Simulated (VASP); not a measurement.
## Rb: single point with PBE

Crystal: Rb.

```xyz
1
Lattice="-2.9643 2.9643 2.7399 2.9643 -2.9643 2.7399 2.9643 2.9643 -2.7399" Properties=species:S:1:pos:R:3 pbc="T T T"
Rb    0.0000    0.0000    0.0000
```

* Program: VASP 6.6.1
* Task: single point
* Functional: PBE
* Potentials or basis: VASP PAW PBE potentials, release 64 (Rb_sv)
* Cutoff: 500 eV
* k mesh: 6 × 6 × 6
* Occupations: fermi-dirac, width 0.1 eV
* Spin: no spin polarisation

- Pressure: -0.1 GPa
- Band gap on the k mesh: zero (an odd number of electrons rules out a gap without spin polarisation)

Levels at points of the mesh, in eV from the Fermi level:
| k point | band 1 | band 2 | band 3 | band 4 | band 5 | band 6 | band 7 | band 8 | band 9 |
| --- | --- | --- | --- | --- | --- | --- | --- | --- | --- |
| (0.00, 0.00, 0.00) | -28.93 | -12.98 | -12.98 | -12.98 | -1.90 | 3.38 | 3.78 | 3.78 | 4.25 |
| (0.50, 0.00, 0.00) | -28.93 | -13.06 | -13.01 | -12.98 | 0.31 | 0.81 | 2.45 | 4.17 | 4.90 |
| (0.50, 0.50, 0.00) | -28.93 | -13.06 | -13.00 | -12.98 | 0.15 | 0.63 | 2.86 | 3.97 | 4.92 |
| (0.50, 0.50, 0.50) | -28.93 | -13.04 | -13.04 | -13.03 | 1.20 | 1.38 | 2.87 | 2.87 | 3.63 |

Wall time 22 s on 1 thread of Intel(R) Xeon(R) Platinum 8259CL CPU @ 2.50GHz (Skylake/Cascade Lake), on a shared host, peak memory 0.23 GiB.
